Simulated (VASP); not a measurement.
A run of VASP 6.6.1 is set up as follows.

File INCAR:

```
  PREC = Accurate
  ENCUT = 520
  EDIFF = 1E-7
  ISMEAR = 0
  SIGMA = 0.05
  LREAL = Auto
  LASPH = True
  NELM = 150
  ALGO = Normal
  ISIF = 2
  LWAVE = False
  LCHARG = False
  ISPIN = 2
  MAGMOM = 0 0 0 0 0 0 0 0 0 0 0 0 0 0 0 0 0 0 0
  LORBIT = 11
  GGA = PE
  NBANDS = 58
```

File KPOINTS:

```
regular mesh
0
Gamma
  2 2 1
```

File POSCAR:

```
C18F
1.0
    7.3980000000      0.0000000000      0.0000000000
   -3.6990000000      6.4068560000      0.0000000000
    0.0000000000      0.0000000000     12.0000000000
C F
18 1
Direct
   -0.0000649774     -0.0039947831      0.0780837500
    0.2225715417      0.1077275656      0.0745635833
    0.0002786675      0.3300188111      0.0786870000
    0.2220157246      0.4408881673      0.0792006667
   -0.0000573329      0.6636893353      0.0780650000
    0.2225783262      0.7746189395      0.0745970833
    0.3336106093     -0.0033097357      0.0742704167
    0.5556839765      0.1077221027      0.0745585833
    0.3342865862      0.3303579790      0.0780133333
    0.5548173885      0.4390957125      0.0837639167
    0.3342932356      0.6636913644      0.0781091667
    0.5548169685      0.7754674055      0.0839195833
    0.6666030854     -0.0040011825      0.0781067500
    0.8894088696      0.1082805669      0.0792287500
    0.6666057918      0.3303518918      0.0779919167
    0.8894114961      0.4408859821      0.0791711667
    0.6669387423      0.6632967871      0.1111406667
    0.8911991059      0.7754725563      0.0838595833
    0.6669205931      0.6629320216      0.2421684167
```

Potentials or basis: VASP PAW PBE potentials, release 64 (C, F).

The run is started by

```sh
$ cat potpaw_PBE.64/C/POTCAR potpaw_PBE.64/F/POTCAR > POTCAR
$ mpirun -np 1 vasp_std > vasp.out
```

**Question.** Estimate the net moment.

**Answer.** 0.00 μB per cell.

**Question.** Predict the largest force.

**Answer.** 0.129 eV/Å.

Forces on the atoms (eV/Å):
```
C    0.003  0.005  0.004
C    0.004  0.001 -0.010
C    0.003  0.001  0.004
C    0.006  0.003  0.001
C    0.005 -0.002  0.003
C    0.003  0.001 -0.008
C    0.001  0.002 -0.003
C    0.003 -0.004 -0.013
C   -0.014  0.000  0.000
C   -0.007  0.023  0.002
C   -0.007 -0.010 -0.004
C    0.020 -0.015 -0.003
C    0.002  0.005 -0.003
C   -0.002 -0.004  0.004
C    0.006 -0.002  0.000
C   -0.003  0.002  0.006
C    0.000  0.001 -0.113
C   -0.021 -0.010  0.002
F   -0.003  0.004  0.129
```

Caveat: the k points lie up to 0.49 Å⁻¹ apart; there is no dipole correction, which matters where the two faces differ; no moment was typed at the start, so none could form.

Time and hardware: the PBE single point behind this (19 atoms in its input) took 6.5 min of wall time on one MPI rank of Intel Xeon 6975P-C (Granite Rapids). The host was shared, so the time is rough.
